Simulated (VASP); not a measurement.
# AlN in VASP: a series of runs, part 2 of 2

VASP 6.6.1. Earlier steps stand in the parts before.

**4. Single point, PBE+D3(BJ)**

Contents of INCAR:

```
SYSTEM = AlN
  PREC = Accurate
  ENCUT = 520
  EDIFF = 1E-6
  ISMEAR = 0
  SIGMA = 0.03
  LREAL = Auto
  LASPH = .True.
  NELM = 120
  ALGO = Normal
  ISIF = 2
  LWAVE = .False.
  LCHARG = .False.
  LDIPOL = .True.
  IDIPOL = 3
  DIPOL = 0.5 0.5 0.258
  GGA = PE
  IVDW = 12
  NBANDS = 186
  GGA_COMPAT = .False.
  NELMDL = -8
```

Contents of KPOINTS:

```
Automatic mesh
0
Gamma
  1 1 1
  0 0 0
```

Contents of POSCAR:

```
AlN
1.0
    9.3360000000      0.0000000000      0.0000000000
    0.0000000000      9.9640000000      0.0000000000
    0.0000000000      0.0000000000     21.7884991320
Al N
36 36
Direct
    0.1666666700      0.0000000000      0.1147394300
    0.0000000000      0.2500000000      0.1559702200
   -0.0000084900      0.0047657300      0.2393667300
    0.1666647300      0.2555916700      0.2781891500
    0.1666729500      0.0015693500      0.3655166500
   -0.0000014900      0.2671864400      0.3915646800
    0.1666666700      0.5000000000      0.1147394300
    0.0000000000      0.7500000000      0.1559702200
    0.0000039900      0.5047610500      0.2393634600
    0.1666629900      0.7555792200      0.2781910600
    0.1666498700      0.5015732500      0.3655288400
   -0.0000054000      0.7672520000      0.3915764600
    0.5000000000      0.0000000000      0.1147394300
    0.3333333300      0.2500000000      0.1559702200
    0.3333262300      0.0047626100      0.2393649100
    0.4999980000      0.2555809200      0.2781873900
    0.4999980900      0.0015696400      0.3655238900
    0.3333271800      0.2672311400      0.3915609100
    0.5000000000      0.5000000000      0.1147394300
    0.3333333300      0.7500000000      0.1559702200
    0.3333348000      0.5047711600      0.2393652800
    0.5000004500      0.7555954100      0.2781893500
    0.4999945100      0.5015766500      0.3655232400
    0.3333309700      0.7672187700      0.3915712500
    0.8333333300      0.0000000000      0.1147394300
    0.6666666700      0.2500000000      0.1559702200
    0.6666681100      0.0047615700      0.2393639200
    0.8333315700      0.2555953100      0.2781868100
    0.8333200700      0.0015712400      0.3655208500
    0.6666669300      0.2672309400      0.3915651300
    0.8333333300      0.5000000000      0.1147394300
    0.6666666700      0.7500000000      0.1559702200
    0.6666610200      0.5047662600      0.2393643800
    0.8333327500      0.7555751900      0.2781878800
    0.8333415400      0.5015719700      0.3655282300
    0.6666562400      0.7672097900      0.3915757100
    0.1666666700      0.1885000000      0.1147394300
    0.0000000000      0.4385000000      0.1559702200
   -0.0000020000      0.1947147900      0.2401866800
    0.1666687300      0.4454917200      0.2788471800
    0.1666737900      0.1923445200      0.3629478200
   -0.0000055200      0.4435818200      0.4010404700
    0.1666666700      0.6885000000      0.1147394300
    0.0000000000      0.9385000000      0.1559702200
   -0.0000005000      0.6947069700      0.2401846500
    0.1666579700      0.9454802600      0.2788440400
    0.1666529700      0.6923562300      0.3629607600
   -0.0000034200      0.9436522500      0.4010429600
    0.5000000000      0.1885000000      0.1147394300
    0.3333333300      0.4385000000      0.1559702200
    0.3333298000      0.1947094600      0.2401867200
    0.4999974900      0.4454821800      0.2788457100
    0.4999998200      0.1923539700      0.3629551000
    0.3333217300      0.4436284300      0.4010414300
    0.5000000000      0.6885000000      0.1147394300
    0.3333333300      0.9385000000      0.1559702200
    0.3333326000      0.6947149300      0.2401869400
    0.4999965600      0.9454907400      0.2788443900
    0.4999938300      0.6923508200      0.3629526100
    0.3333365700      0.9436125500      0.4010414100
    0.8333333300      0.1885000000      0.1147394300
    0.6666666700      0.4385000000      0.1559702200
    0.6666669700      0.1947107300      0.2401863800
    0.8333313300      0.4454935300      0.2788469000
    0.8333197600      0.1923476700      0.3629477200
    0.6666669600      0.4436285600      0.4010385200
    0.8333333300      0.6885000000      0.1147394300
    0.6666666700      0.9385000000      0.1559702200
    0.6666640500      0.6947117600      0.2401852200
    0.8333268800      0.9454758000      0.2788457400
    0.8333367700      0.6923602200      0.3629594900
    0.6666570300      0.9436062600      0.4010404000
```

On the command line:

```bash
$ cat potpaw_PBE.64/Al/POTCAR potpaw_PBE.64/N/POTCAR > POTCAR
$ mpirun -np 1 vasp_gam > vasp.out
```

It took 16 min on 1 thread of AMD EPYC 9755, shared host; peak memory 1.5 GiB.

The run converged. Its results:

| Item | Value |
| --- | --- |
| Free energy | -521.4225 eV |
| Largest force | 2.596 eV/Å |
| Band gap on the k mesh | 1.52 eV |
| Dispersion energy per atom | -0.201 eV |

Forces in eV/Å, atoms in the order of the input:
```
Al   0.004  1.519  2.106
Al   0.000 -1.214 -1.556
Al   0.000 -0.003  0.006
Al   0.002 -0.001  0.023
Al   0.002  0.013  0.015
Al   0.000 -0.009 -0.002
Al   0.005  1.519  2.106
Al   0.000 -1.214 -1.556
Al  -0.001 -0.003  0.007
Al   0.001 -0.001  0.025
Al   0.002  0.013  0.013
Al   0.000 -0.011 -0.004
Al   0.000  1.519  2.100
Al  -0.004 -1.214 -1.558
Al  -0.003  0.000  0.008
Al   0.000 -0.003  0.028
Al   0.000  0.011  0.018
Al   0.001 -0.014 -0.005
Al   0.000  1.519  2.099
Al  -0.004 -1.214 -1.558
Al  -0.003 -0.001  0.008
Al   0.000 -0.005  0.028
Al   0.000  0.010  0.018
Al  -0.001 -0.014 -0.007
Al  -0.004  1.519  2.106
Al   0.004 -1.214 -1.558
Al   0.003  0.001  0.008
Al  -0.002 -0.001  0.024
Al  -0.002  0.013  0.014
Al   0.000 -0.014 -0.006
Al  -0.005  1.519  2.106
Al   0.004 -1.214 -1.558
Al   0.004  0.000  0.009
Al  -0.002 -0.001  0.025
Al  -0.002  0.013  0.012
Al   0.001 -0.015 -0.008
N    0.000 -0.519  0.583
N    0.000  0.213 -1.105
N    0.000 -0.002 -0.021
N    0.000  0.000 -0.012
N    0.000 -0.010 -0.015
N    0.000  0.018 -0.019
N    0.000 -0.519  0.583
N    0.000  0.213 -1.104
N    0.000 -0.002 -0.020
N    0.001  0.000 -0.012
N    0.000 -0.010 -0.015
N    0.000  0.016 -0.020
N    0.000 -0.519  0.583
N    0.000  0.213 -1.104
N    0.000 -0.002 -0.021
N    0.000  0.000 -0.013
N    0.000 -0.010 -0.016
N    0.001  0.016 -0.019
N    0.000 -0.519  0.583
N    0.000  0.213 -1.105
N    0.000 -0.002 -0.020
N    0.000  0.000 -0.012
N    0.000 -0.010 -0.016
N   -0.002  0.018 -0.020
N    0.000 -0.519  0.583
N    0.000  0.213 -1.105
N    0.000 -0.002 -0.021
N    0.000  0.000 -0.013
N    0.000 -0.010 -0.015
N   -0.001  0.016 -0.019
N    0.000 -0.519  0.583
N    0.000  0.213 -1.105
N    0.000 -0.002 -0.020
N    0.000  0.000 -0.012
N    0.000 -0.011 -0.015
N    0.001  0.018 -0.019
```

Levels at points of the mesh, in eV from the valence-band top:
| k point | band 142 | band 143 | band 144 | band 145 | band 146 | band 147 |
| --- | --- | --- | --- | --- | --- | --- |
| (0.00, 0.00, 0.00) | -0.04 | -0.04 | 0.00 | 1.52 | 1.81 | 2.57 |

Caveat: the k points lie up to 0.67 Å⁻¹ apart.

**5. The runs side by side**

| level | dipole correction | gap on the mesh (eV) | largest force (eV/Å) |
| --- | --- | --- | --- |
| revPBE+D3(BJ) | no | 1.54 | 2.62 |
| PBE+D4 | no | 1.52 | 2.61 |
| PBE+D3(BJ) | yes | 1.52 | 2.60 |

Alike in all rows: task single point; potentials or basis VASP PAW PBE potentials, release 64 (Al, N); no spin polarisation; cell as given; k mesh 1 × 1 × 1; cutoff (eV) 520; smearing gaussian 0.03 eV.

Caveats: all runs use coarse meshes; there is no dipole correction, which matters where the two faces differ (at least some runs); the PAW data sets were made with another functional, which shifts forces and pressure a little (at least some runs).

Absolute energies hang on the potentials; compare differences alone.
